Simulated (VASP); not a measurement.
TaTe:

```
CELL_PARAMETERS angstrom
3.61695 0.00000 0.00000
0.00000 3.61695 0.00000
0.00000 0.00000 3.61695
ATOMIC_POSITIONS crystal
Ta 0.00000 0.00000 0.00000
Te 0.50000 0.50000 0.50000
```

Base run:

```yaml
Program: VASP 6.6.1
Functional: r2SCAN
Potentials_or_basis: VASP PAW PBE potentials, release 64 (Ta_pv, Te)
Cutoff: 550 eV
k_mesh: 7 × 7 × 7
Occupations: fermi-dirac, width 0.05 eV
Spin: no spin polarisation
```

Its results: band gap on the k mesh zero (an odd number of electrons rules out a gap without spin polarisation); pressure -18.1 GPa.

Task: After a change of settings the same cell gave: band gap on the k mesh zero (an odd number of electrons rules out a gap without spin polarisation); pressure -15.2 GPa. Which change was it?
A. functional from r2SCAN to PBE; cutoff from 550 eV to 500 eV
B. functional from r2SCAN to BLYP; cutoff from 550 eV to 500 eV
C. functional from r2SCAN to PBEsol; cutoff from 550 eV to 500 eV
D. functional from r2SCAN to revPBE; cutoff from 550 eV to 500 eV

Result: D.

Caveats: the cell stands under tension; the PAW data sets were made with another functional, which shifts forces and pressure a little; spin-orbit coupling is left out, which moves the levels of the heavy elements; an odd number of electrons without spin polarisation forces a metal; a magnetic or distorted state may lie lower.

Timing: 11 timed runs behind this (inputs of 2 atoms) needed 7.3 to 54 s of wall time each (median 14 s), on one MPI rank of Intel Xeon (Emerald Rapids) or Intel Xeon 8481C. Of these: revPBE single point, 10 s; PBEsol single point, 10 s; PBE single point (6 runs), 7.3 to 27 s each; BLYP single point, 15 s; r2SCAN single point, 54 s. This isn't a like-for-like benchmark. The hosts were shared with other jobs, which can slow a run.
